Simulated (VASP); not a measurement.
A run of VASP 6.6.1 is set up as follows.

File POSCAR:

```
ZnO
1.0
    3.2353406703      0.0000000001      0.0000000000
   -1.6176703352      2.8018872104      0.0000000000
    0.0000000000      0.0000000000      5.2109522595
Zn O
2 2
Direct
    0.3333333333      0.6666666667     -0.0023477325
    0.6666666667      0.3333333333      0.4976522675
    0.3333333333      0.6666666667      0.3773477325
    0.6666666667      0.3333333333      0.8773477325
```

Contents of INCAR.step1:

```
SYSTEM = ZnO
ALGO     = Normal         ! electronic algorithm
EDIFF    = 1E-5           ! SCF threshold, eV
ENCUT    = 1480           ! plane-wave cutoff, eV
GGA      = PE             ! functional
GGA_COMPAT= .False.      
ISMEAR   = 0              ! smearing method
LASPH    = .True.         ! aspherical terms in the spheres
LCHARG   = .False.        ! write CHGCAR
LREAL    = .False.        ! projectors in reciprocal space
LWAVE    = .True.         ! write WAVECAR
NBANDS   = 26             ! bands
NELM     = 120            ! most SCF steps
PREC     = Accurate       ! precision mode
SIGMA    = 0.01           ! smearing width, eV
```

Contents of INCAR.step2:

```
SYSTEM = ZnO
ALGO     = Normal         ! electronic algorithm
EDIFF    = 1E-6           ! SCF threshold, eV
ENCUT    = 1480           ! plane-wave cutoff, eV
GGA_COMPAT= .False.      
ISIF     = 2              ! what is computed and relaxed
ISMEAR   = 0              ! smearing method
ISTART   = 1            
LASPH    = .True.         ! aspherical terms in the spheres
LCHARG   = .False.        ! write CHGCAR
LMIXTAU  = .True.       
LREAL    = .False.        ! projectors in reciprocal space
LWAVE    = .False.        ! write WAVECAR
METAGGA  = R2SCAN         ! meta-GGA
NBANDS   = 26             ! bands
NELM     = 120            ! most SCF steps
PREC     = Accurate       ! precision mode
SIGMA    = 0.01           ! smearing width, eV
```

Contents of KPOINTS:

```
k-points
0
Gamma
  12 12 6
  0 0 0
```

Potentials or basis: VASP PAW PBE potentials, release 64 (Zn, O_h).

The run is started by

```bash
$ cat potpaw_PBE.64/Zn/POTCAR potpaw_PBE.64/O_h/POTCAR > POTCAR
$ cp INCAR.step1 INCAR
$ mpirun -np 1 vasp_std > vasp.out
$ cp INCAR.step2 INCAR
$ mpirun -np 1 vasp_std > vasp.out
```

Question: Predict the pressure.

Answer: 1.0 GPa.

Question: What does it give for the band gap on the k mesh?

Answer: 1.24 eV.

Caveat: the PAW data sets were made with another functional, which shifts forces and pressure a little.

Timing: the r2SCAN single point behind this (4 atoms in its input) took 17 min (wall time) on one MPI rank of Intel Xeon 6975P-C (Granite Rapids). The host was shared, so the time is rough.
